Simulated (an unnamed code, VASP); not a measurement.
# Ge in VASP and in the unnamed code

```
Ge
1.0
     5.48118    0.00000    0.00000
     0.00000    4.13211    0.00000
     0.00000    0.00000    5.90090
Ge
6
Direct
  0.49998 0.50000 0.21944
  0.50002 0.50000 0.78056
  0.99998 0.50000 0.78056
  0.00002 0.50000 0.21944
  0.00000 0.00000 0.50000
  0.50000 0.00000 0.50000
```

Alike in both runs: functional PBE; k mesh 6 × 10 × 8; occupations gaussian, width 0.1 eV; no spin polarisation.

The unnamed code relaxed the structure, and its values are those at the end. VASP's run is a single point on that final structure, the one shown.

|  | VASP | unnamed code |
| --- | --- | --- |
| version | VASP 6.6.1 | unnamed code |
| potentials or method | VASP PAW PBE potentials, release 64 (Ge_d) | scalar-relativistic, plane waves, PAW |
| plane-wave cutoff (eV) | 520 | 420 |
| valence electrons in the cell | 84 | 84 |

|  | VASP | unnamed code | unnamed code less VASP |
| --- | --- | --- | --- |
| gap on the k mesh at the Fermi level (eV) | none | none | - |
| pressure (GPa) | 0.0 | 0.0 | 0.00 |

A gap of «none» marks a metal or a gap that the smearing closes.

Time and hardware:

|  | VASP | unnamed code |
| --- | --- | --- |
| wall time | not given | 7.1 min |
| run on | 1 core | 1 thread |
| processor | Intel Xeon 8259CL | Intel Xeon Platinum 8488C (Sapphire Rapids) |
| launch command | `mpirun -np 1 vasp_std > vasp.out` | `dft run input.yaml --threads 1 --pin off --max-ram 2560MiB --backend cpu --events-out ev --progress --plain --runs-dir out` |

Each run was timed once on a host shared with other jobs, which can slow it. The unnamed code's time covers its whole relaxation, of 11 steps. The unnamed code was a development build. These times show the scale of the cost.
